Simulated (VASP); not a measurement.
# GeAu2 (Fd-3m) in VASP: notebook

The runs below take GeAu2 through single point, with PBE.

All numbers are computed with VASP 6.6.1; they aren't measurements. Logs are shortened: lines on timing, memory, paths and dates and some standing lists are left out, and cuts for length are marked.

### Step 1. The cell of the first run

It takes space group Fd-3m (No. 227, cubic). The conventional cell has a = 7.608 Å, b = 7.608 Å, c = 7.608 Å, α = 90.00°, β = 90.00°, γ = 90.00°. Ge (site symmetry -43m) has 12 Au at 3.15 Å and 4 Ge at 3.29 Å within 4.2 Å. Within 3.5 Å of Au (site symmetry -3m) lie 6 Au at 2.69 Å and 6 Ge at 3.15 Å.

### Step 2. Single point, PBE

INCAR

```
SYSTEM = GeAu2
PREC = Accurate
ENCUT = 520
EDIFF = 1E-7
ISMEAR = 0
SIGMA = 0.1
LREAL = .False.
LASPH = .True.
NELM = 80
ALGO = Normal
ISIF = 2
LWAVE = .False.
LCHARG = .False.
GGA = PE
NBANDS = 45
```

KPOINTS

```
regular mesh
0
Gamma
  4 4 4
  0 0 0
```

POSCAR

```
GeAu2
1.0
    0.0000000000      3.8040797025      3.8040797025
    3.8040797025      0.0000000000      3.8040797025
    3.8040797025      3.8040797025      0.0000000000
Ge Au
2 4
Direct
    0.0000000000      0.0000000000      0.0000000000
    0.2500000000      0.2500000000      0.2500000000
    0.6250000000      0.6250000000      0.6250000000
    0.1250000000      0.6250000000      0.6250000000
    0.6250000000      0.6250000000      0.1250000000
    0.6250000000      0.1250000000      0.6250000000
```

Potentials or basis: VASP PAW PBE potentials, release 64 (Ge_d, Au).

The run is started by

```
$ cat potpaw_PBE.64/Ge_d/POTCAR potpaw_PBE.64/Au/POTCAR > POTCAR
$ mpirun -np 1 vasp_std > vasp.out
```

OUTCAR:

```text
SYSTEM = GeAu2
   PREC = Accurate
   ENCUT = 520
   EDIFF = 1E-7
   ISMEAR = 0
   LREAL = .False.
   LASPH = .True.
   NELM = 80
   ISIF = 2
   GGA = PE

 ion  position               nearest neighbor table
   1  0.000  0.000  0.000-   4 3.15   6 3.15   6 3.15   3 3.15   4 3.15   5 3.15   3 3.15   4 3.15
                             6 3.15   3 3.15   5 3.15   5 3.15
   2  0.250  0.250  0.250-   4 3.15   6 3.15   5 3.15   3 3.15   4 3.15   6 3.15   3 3.15   4 3.15
                             5 3.15   3 3.15   5 3.15   6 3.15
   3  0.625  0.625  0.625-   4 2.69   5 2.69   6 2.69   5 2.69   6 2.69   4 2.69   1 3.15   2 3.15
                             1 3.15   2 3.15   1 3.15   2 3.15
   4  0.125  0.625  0.625-   3 2.69   5 2.69   6 2.69   3 2.69   5 2.69   6 2.69   1 3.15   2 3.15
                             2 3.15   1 3.15   2 3.15   1 3.15
   5  0.625  0.625  0.125-   3 2.69   3 2.69   4 2.69   6 2.69   6 2.69   4 2.69   1 3.15   2 3.15
                             1 3.15   2 3.15   1 3.15   2 3.15
   6  0.625  0.125  0.625-   3 2.69   5 2.69   3 2.69   4 2.69   5 2.69   4 2.69   1 3.15   2 3.15
                             1 3.15   2 3.15   1 3.15   2 3.15

  LATTYP: Found a face centered cubic cell.
 ALAT       =     7.6081594050

  Lattice vectors:

 A1 = (   0.0000000000,   3.8040797025,   3.8040797025)
 A2 = (   3.8040797025,   0.0000000000,   3.8040797025)
 A3 = (   3.8040797025,   3.8040797025,   0.0000000000)

Analysis of symmetry for initial positions (statically):
=====================================================================
 Subroutine PRICEL returns:
 Original cell was already a primitive cell.

 Routine SETGRP: Setting up the symmetry group for a
 face centered cubic supercell.

 Subroutine GETGRP returns: Found 48 space group operations
 (whereof 24 operations were pure point group operations)
 out of a pool of 48 trial point group operations.

The static configuration has the point symmetry T_d .
 The point group associated with its full space group is O_h .

Analysis of symmetry for dynamics (positions and initial velocities):
=====================================================================
 Subroutine PRICEL returns:
 Original cell was already a primitive cell.

 Routine SETGRP: Setting up the symmetry group for a
 face centered cubic supercell.

 Subroutine GETGRP returns: Found 48 space group operations
 (whereof 24 operations were pure point group operations)
 out of a pool of 48 trial point group operations.

The dynamic configuration has the point symmetry T_d .
 The point group associated with its full space group is O_h .

 Subroutine INISYM returns: Found 48 space group operations
 (whereof 24 operations are pure point group operations),
 and found     1 'primitive' translations

----------------------------------------------------------------------------------------

                                     Primitive cell

  volume of cell :     110.0978

  direct lattice vectors                    reciprocal lattice vectors
     0.000000000  3.804079703  3.804079703    -0.131437835  0.131437835  0.131437835
     3.804079703  0.000000000  3.804079703     0.131437835 -0.131437835  0.131437835
     3.804079703  3.804079703  0.000000000     0.131437835  0.131437835 -0.131437835

  length of vectors
     5.379781108  5.379781108  5.379781108     0.227657008  0.227657008  0.227657008

  position of ions in fractional coordinates (direct lattice)
     0.000000000  0.000000000  0.000000000
     0.250000000  0.250000000  0.250000000
     0.625000000  0.625000000  0.625000000
     0.125000000  0.625000000  0.625000000
     0.625000000  0.625000000  0.125000000
     0.625000000  0.125000000  0.625000000

  ion indices of the primitive-cell ions
   primitive index   ion index
                 1           1
                 2           2
                 3           3
                 4           4
                 5           5
                 6           6

----------------------------------------------------------------------------------------

 KPOINTS: regular mesh

Automatic generation of k-mesh.
 Grid dimensions read from file:
 generate k-points for:    4    4    4

 Generating k-lattice:

  Cartesian coordinates                     Fractional coordinates (reciprocal lattice)
    -0.032859459  0.032859459  0.032859459     0.250000000  0.000000000  0.000000000
     0.032859459 -0.032859459  0.032859459     0.000000000  0.250000000  0.000000000
     0.032859459  0.032859459 -0.032859459     0.000000000  0.000000000  0.250000000

  Length of vectors
     0.056914252  0.056914252  0.056914252

  Shift w.r.t. Gamma in fractional coordinates (k-lattice)
     0.000000000  0.000000000  0.000000000

 Subroutine IBZKPT returns following result:
 ===========================================

 Found      8 irreducible k-points:

 Following reciprocal coordinates:
            Coordinates               Weight
  0.000000  0.000000  0.000000      1.000000
  0.250000  0.000000  0.000000      8.000000
  0.500000  0.000000  0.000000      4.000000
  0.250000  0.250000  0.000000      6.000000
  0.500000  0.250000  0.000000     24.000000
 -0.250000  0.250000  0.000000     12.000000
  0.500000  0.500000  0.000000      3.000000
 -0.250000  0.500000  0.250000      6.000000
   k-points           NKPTS =      8   k-points in BZ     NKDIM =      8   number of bands    NBANDS=     45
   number of dos      NEDOS =    301   number of ions     NIONS =      6
   total plane-waves  NPLWV =  64000
   dimension x,y,z NGX =    40 NGY =   40 NGZ =   40
   dimension x,y,z NGXF=    80 NGYF=   80 NGZF=   80
   ions per type =               2   4
   NGX,Y,Z   is equivalent  to a cutoff of  12.36, 12.36, 12.36 a.u.
   NGXF,Y,Z  is equivalent  to a cutoff of  24.72, 24.72, 24.72 a.u.
 SYSTEM =  GeAu2
   PREC   = accura    normal or accurate (medium, high low for compatibility)
   ISTART =      0    job   : 0-new  1-cont  2-samecut
   ICHARG =      2    charge: 1-file 2-atom 10-const
   ISPIN  =      1    spin polarized calculation?
   LNONCOLLINEAR =      F non collinear calculations
   LSORBIT =      F    spin-orbit coupling
   LASPH  =      T    aspherical Exc in radial PAW
   ENCUT  =  520.0 eV  38.22 Ry    6.18 a.u.  10.00 10.00 10.00*2*pi/ulx,y,z
   NELM   =     80;   NELMIN=  2; NELMDL= -5     # of ELM steps
   EDIFF  = 0.1E-06   stopping-criterion for ELM
   LREAL  =      F    real-space projection
   EDIFFG = 0.1E-05   stopping-criterion for IOM
   NSW    =      0    number of steps for IOM
   IBRION =     -1    ionic relax: 0-MD 1-quasi-New 2-CG
   NFREE  =      0    steps in history (QN), initial steepest desc. (CG)
   ISIF   =      2    stress and relaxation
   ISYM   =      2    0-nonsym 1-usesym 2-fastsym
   POTIM  = 0.5000    time-step for ionic-motion
   TEBEG  =    0.0;   TEEND  =   0.0 temperature during run
   PSTRESS=    0.0 pullay stress
   NELECT =      72.0000    total number of electrons
   NUPDOWN=      -1.0000    fix difference up-down
   EMIN   =  10.00;   EMAX   =-10.00  energy-range for DOS
   EFERMI =   0.00;   METHOD = LEGACY
   ISMEAR =     0;   SIGMA  =   0.10  broadening in eV -4-tet -1-fermi 0-gaus
   EFERMI_NEDOS =   21; number of points for ismear=-14 and -15
   IALGO  =     38    algorithm
   IMIX   =      4    mixing-type and parameters
     AMIX     =   0.40;   BMIX     =  1.00
     AMIX_MAG =   1.60;   BMIX_MAG =  1.00
  volume/ion in A,a.u.               =      18.35       123.83
  Fermi-wavevector in a.u.,A,eV,Ry     =   1.420996  2.685292 27.473270  2.019228
  Thomas-Fermi vector in A             =   2.541852
   LORBIT       =      0    0 simple, 1 ext, 2 COOP (PROOUT), +10 PAW based schemes
   GGA     = PE    functional components
   LHFCALC =     F    Hartree Fock is set to
   AEXX    =    0.0000 exact exchange contribution
   IVDW    =     0    specifies the selected vdW correction
   LEPSILON=     F    determine dielectric tensor
   LRPA    =     F    only Hartree local field effects (RPA)
 non-spin polarized calculation
 Gauss-broadening in eV      SIGMA  =   0.10
  energy-cutoff  :      520.00
  volume of cell :      110.10
 maximum number of plane-waves:      2996
   NGX = 21   NGY = 21   NGZ = 21

 number of electron      72.0000006 magnetization

 Free energy of the ion-electron system (eV)
  ---------------------------------------------------
  ext. energy  EPLUGINS =         0.00000000
  ---------------------------------------------------
  free energy    TOTEN  =       -20.29257255 eV

  energy without entropy =      -20.29103625  energy(sigma->0) =      -20.29180440

 E-fermi :   8.0617     XC(G=0): -11.9491

 val. band max:        7.8996413416   @ k =  -0.2500   0.5000   0.2500
 cond. band min:       8.2244429509   @ k =  -0.2500   0.2500   0.0000
 fundamental gap:      0.3248016093
 Fermi energy:         8.0617474248

 k-point     1 :       0.0000    0.0000    0.0000
  band No.  band energies     occupation
      1     -16.7358      2.00000
      2     -16.7358      2.00000
      3     -16.7358      2.00000
      4     -16.7321      2.00000
      5     -16.7321      2.00000
      6     -16.7173      2.00000
[... 37 lines left out ...]
     44      13.0484      0.00000
     45      13.0484      0.00000

 k-point     2 :       0.2500    0.0000    0.0000
  band No.  band energies     occupation
      1     -16.7371      2.00000
      2     -16.7371      2.00000
      3     -16.7348      2.00000
      4     -16.7304      2.00000
      5     -16.7304      2.00000
      6     -16.7194      2.00000
[... 37 lines left out ...]
     44      14.7006      0.00000
     45      14.7006      0.00000

 k-point     3 :       0.5000    0.0000    0.0000
  band No.  band energies     occupation
      1     -16.7376      2.00000
      2     -16.7376      2.00000
      3     -16.7342      2.00000
      4     -16.7295      2.00000
      5     -16.7295      2.00000
      6     -16.7204      2.00000
[... 229 lines left out ...]
     44      14.2195      0.00000
     45      15.3505      0.00000

 k-point     8 :      -0.2500    0.5000    0.2500
  band No.  band energies     occupation
      1     -16.7396      2.00000
      2     -16.7396      2.00000
      3     -16.7279      2.00000
      4     -16.7279      2.00000
      5     -16.7251      2.00000
      6     -16.7251      2.00000
[... 37 lines left out ...]
     44      14.4886      0.00000
     45      15.9960      0.00000

------------------------ aborting loop because EDIFF is reached ----------------------------------------

  FORCE on cell =-STRESS in cart. coord.  units (eV):
  Direction    XX          YY          ZZ          XY          YZ          ZX
  --------------------------------------------------------------------------------------
  -------------------------------------------------------------------------------------
  Total        7.9811809      7.9811809      7.9811809     -0.0000000     -0.0000000     -0.0000000
  in kB      116.1445728    116.1445728    116.1445728     -0.0000000     -0.0000000     -0.0000000
  external PRESSURE =     116.1445728 kB  Pullay stress =       0.0000000 kB

 VOLUME and BASIS-vectors are now :
 -----------------------------------------------------------------------------
  energy-cutoff  :      520.00
  volume of cell :      110.10
      direct lattice vectors                 reciprocal lattice vectors
     0.000000000  3.804079703  3.804079703    -0.131437835  0.131437835  0.131437835
     3.804079703  0.000000000  3.804079703     0.131437835 -0.131437835  0.131437835
     3.804079703  3.804079703  0.000000000     0.131437835  0.131437835 -0.131437835

 POSITION                                       TOTAL-FORCE (eV/Angst)
 -----------------------------------------------------------------------------------
      0.00000      0.00000      0.00000         0.000000      0.000000      0.000000
      1.90204      1.90204      1.90204        -0.000000     -0.000000     -0.000000
      4.75510      4.75510      4.75510        -0.000000     -0.000000      0.000000
      4.75510      2.85306      2.85306        -0.000000     -0.000000      0.000000
      2.85306      2.85306      4.75510        -0.000000     -0.000000      0.000000
      2.85306      4.75510      2.85306        -0.000000     -0.000000      0.000000
 -----------------------------------------------------------------------------------
    total drift:                                0.000000      0.000000      0.000000

  FREE ENERGIE OF THE ION-ELECTRON SYSTEM (eV)
  ---------------------------------------------------
  free  energy   TOTEN  =       -20.2925725455 eV

  energy  without entropy=      -20.2910362492  energy(sigma->0) =      -20.29180440
```

Run time: 24 s. Hardware: 1 thread of AMD EPYC 9R45 (Zen 5), shared host; peak memory 0.22 GiB.

What came out:

* Free energy: -20.2926 eV
* Pressure: 11.6 GPa
* Band gap on the k mesh: 0.32 eV (least direct gap 0.54 eV)

Levels at points of the mesh, in eV from the valence-band top:
```csv
k point,band 32,band 33,band 34,band 35,band 36,band 37,band 38,band 39,band 40,band 41
"(0.00, 0.00, 0.00)",-1.14,-1.14,-0.92,-0.92,-0.92,0.69,1.29,1.29,1.29,2.90
"(0.50, 0.00, 0.00)",-2.74,-1.66,-0.92,-0.91,-0.91,1.55,1.74,1.74,3.55,4.86
"(0.50, 0.50, 0.00)",-2.90,-2.75,-2.75,-0.52,-0.52,2.60,2.60,4.11,4.11,4.73
```

Caveat: the cell stands under pressure; spin-orbit coupling is left out, which moves the levels of the heavy elements. A k mesh can miss the band edges.

### Step 3. Single point, PBE

This run uses another cell than the first one, of 20.11 Å³/atom.

INCAR

```
PREC = Accurate
ENCUT = 520
EDIFF = 1E-6
ISMEAR = 0
SIGMA = 0.1
LREAL = False
LASPH = True
NELM = 60
ALGO = Normal
ISIF = 2
LWAVE = False
LCHARG = False
GGA = PE
NBANDS = 45
```

KPOINTS

```
Automatic mesh
0
Gamma
  4 4 4
```

POSCAR, as its differences from that of step 2:

```diff
@@ -2,5 +2,5 @@
 1.0
-    0.0000000000      3.8040797025      3.8040797025
-    3.8040797025      0.0000000000      3.8040797025
-    3.8040797025      3.8040797025      0.0000000000
+    0.0000000000      3.9221594336      3.9221594336
+    3.9221594336      0.0000000000      3.9221594336
+    3.9221594336      3.9221594336      0.0000000000
 Ge Au
```

Potentials or basis: VASP PAW PBE potentials, release 64 (Ge_d, Au).

The run is started by

```
$ cat potpaw_PBE.64/Ge_d/POTCAR potpaw_PBE.64/Au/POTCAR > POTCAR
$ mpirun -np 1 vasp_std > vasp.out
```

OUTCAR:

```text
PREC = Accurate
   ENCUT = 520
   EDIFF = 1E-6
   ISMEAR = 0
   LREAL = False
   LASPH = True
   NELM = 60
   ISIF = 2
   GGA = PE

 ion  position               nearest neighbor table
   1  0.000  0.000  0.000-   5 3.25   5 3.25   6 3.25   3 3.25   4 3.25   5 3.25   3 3.25   4 3.25
                             6 3.25   4 3.25   3 3.25   6 3.25
   2  0.250  0.250  0.250-   5 3.25   4 3.25   6 3.25   3 3.25   4 3.25   6 3.25   3 3.25   4 3.25
                             5 3.25   3 3.25   5 3.25   6 3.25
   3  0.625  0.625  0.625-   4 2.77   5 2.77   6 2.77   5 2.77   6 2.77   4 2.77   1 3.25   2 3.25
                             1 3.25   2 3.25   1 3.25   2 3.25
[... 581 lines left out ...]
  Total       -0.1560714     -0.1560714     -0.1560714      0.0000000      0.0000000      0.0000000
  in kB       -2.0721837     -2.0721837     -2.0721837      0.0000000      0.0000000      0.0000000
  external PRESSURE =      -2.0721837 kB  Pullay stress =       0.0000000 kB

 VOLUME and BASIS-vectors are now :
 -----------------------------------------------------------------------------
  energy-cutoff  :      520.00
  volume of cell :      120.67
      direct lattice vectors                 reciprocal lattice vectors
     0.000000000  3.922159434  3.922159434    -0.127480794  0.127480794  0.127480794
     3.922159434  0.000000000  3.922159434     0.127480794 -0.127480794  0.127480794
     3.922159434  3.922159434  0.000000000     0.127480794  0.127480794 -0.127480794

 POSITION                                       TOTAL-FORCE (eV/Angst)
 -----------------------------------------------------------------------------------
      0.00000      0.00000      0.00000         0.000000      0.000000      0.000000
      1.96108      1.96108      1.96108        -0.000000     -0.000000     -0.000000
      4.90270      4.90270      4.90270         0.000000     -0.000000      0.000000
      4.90270      2.94162      2.94162         0.000000     -0.000000      0.000000
      2.94162      2.94162      4.90270         0.000000     -0.000000      0.000000
      2.94162      4.90270      2.94162         0.000000     -0.000000      0.000000
 -----------------------------------------------------------------------------------
    total drift:                                0.000000      0.000000      0.000000

  FREE ENERGIE OF THE ION-ELECTRON SYSTEM (eV)
  ---------------------------------------------------
  free  energy   TOTEN  =       -20.6394482987 eV

  energy  without entropy=      -20.6357452366  energy(sigma->0) =      -20.63759677
```

OSZICAR:

```text
N       E                     dE             d eps       ncg     rms          rms(c)
DAV:   1     0.774858768692E+03    0.77486E+03   -0.33325E+04   961   0.338E+03
DAV:   2     0.956666797744E+02   -0.67919E+03   -0.64942E+03   760   0.970E+02
DAV:   3    -0.149511227333E+02   -0.11062E+03   -0.10729E+03   773   0.186E+02
DAV:   4    -0.218166146829E+02   -0.68655E+01   -0.67879E+01   817   0.542E+01
DAV:   5    -0.219867569318E+02   -0.17014E+00   -0.17008E+00   753   0.873E+00    0.156E+01
DAV:   6    -0.207302128912E+02    0.12565E+01   -0.45351E+00   794   0.121E+01    0.114E+01
DAV:   7    -0.206612528948E+02    0.68960E-01   -0.22126E-01   783   0.284E+00    0.602E+00
DAV:   8    -0.206412662400E+02    0.19987E-01   -0.71541E-02   826   0.141E+00    0.499E-01
DAV:   9    -0.206394836225E+02    0.17826E-02   -0.10633E-02   890   0.867E-01    0.131E-01
DAV:  10    -0.206394381129E+02    0.45510E-04   -0.12291E-03   781   0.182E-01    0.341E-02
DAV:  11    -0.206394457726E+02   -0.76597E-05   -0.64212E-05   943   0.731E-02    0.120E-02
DAV:  12    -0.206394480345E+02   -0.22619E-05   -0.24513E-06   572   0.148E-02    0.299E-03
DAV:  13    -0.206394482987E+02   -0.26427E-06   -0.83264E-07   385   0.837E-03
   1 F= -.20639448E+02 E0= -.20637597E+02  d E =-.370306E-02
```

It took 29 s on 1 thread of AMD EPYC 9R45 (Zen 5), shared host; peak memory 0.23 GiB.

What came out:

```
Free energy            : -20.6394 eV
Pressure               : -0.2 GPa
Band gap on the k mesh : 0.29 eV
```

Levels at points of the mesh, in eV from the valence-band top:
```tsv
k point	band 32	band 33	band 34	band 35	band 36	band 37	band 38	band 39	band 40	band 41
(0.00, 0.00, 0.00)	-0.91	-0.91	-0.71	-0.71	-0.71	0.92	1.29	1.29	1.29	3.16
(0.50, 0.00, 0.00)	-2.46	-1.55	-0.91	-0.65	-0.65	1.58	1.67	1.67	3.34	4.48
(0.50, 0.50, 0.00)	-2.59	-2.47	-2.47	-0.44	-0.44	2.51	2.51	3.88	3.88	4.41
```

Caveat: spin-orbit coupling is left out, which moves the levels of the heavy elements. A k mesh can miss the band edges.
